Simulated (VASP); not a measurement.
Here is a VASP 6.6.1 calculation.

Contents of INCAR:

```
SYSTEM = HfB
PREC = Accurate
ENCUT = 500
EDIFF = 1E-6
ISMEAR = 0
SIGMA = 0.1
LREAL = .FALSE.
LASPH = .TRUE.
NELM = 120
ALGO = Normal
ISIF = 2
LWAVE = .FALSE.
LCHARG = .FALSE.
GGA = PE
NBANDS = 14
GGA_COMPAT = .FALSE.
```

Contents of KPOINTS:

```
Automatic mesh
0
G
  3 7 1
  0 0 0
```

File POSCAR:

```
HfB
1.0
    0.0295706309      2.3188850344      2.2228409524
    2.2457085000      0.0243813135      2.2280302697
    2.3563106717      2.4346765235     -0.0862208582
Hf B
1 1
Direct
    0.5000000000      0.5000000000      0.5000000000
    0.0000000000      0.0000000000      0.0000000000
```

Potentials or basis: VASP PAW PBE potentials, release 64 (Hf_pv, B).

Run with:

```sh
$ cat potpaw_PBE.64/Hf_pv/POTCAR potpaw_PBE.64/B/POTCAR > POTCAR
$ mpirun -np 1 vasp_std > vasp.out
```

Q: Estimate the pressure.

A: 30.2 GPa.

Stress tensor (GPa, compression positive):
```
24.14 23.87  7.08
23.87  7.19  3.16
 7.08  3.16 59.19
```

Caveat: the k points lie up to 2.26 Å⁻¹ apart.

Timing: the PBE single point behind this (2 atoms in its input) took 6.8 s of wall time on one MPI rank of Intel Xeon Platinum 8375C (Ice Lake). The host was shared, so the time is rough.
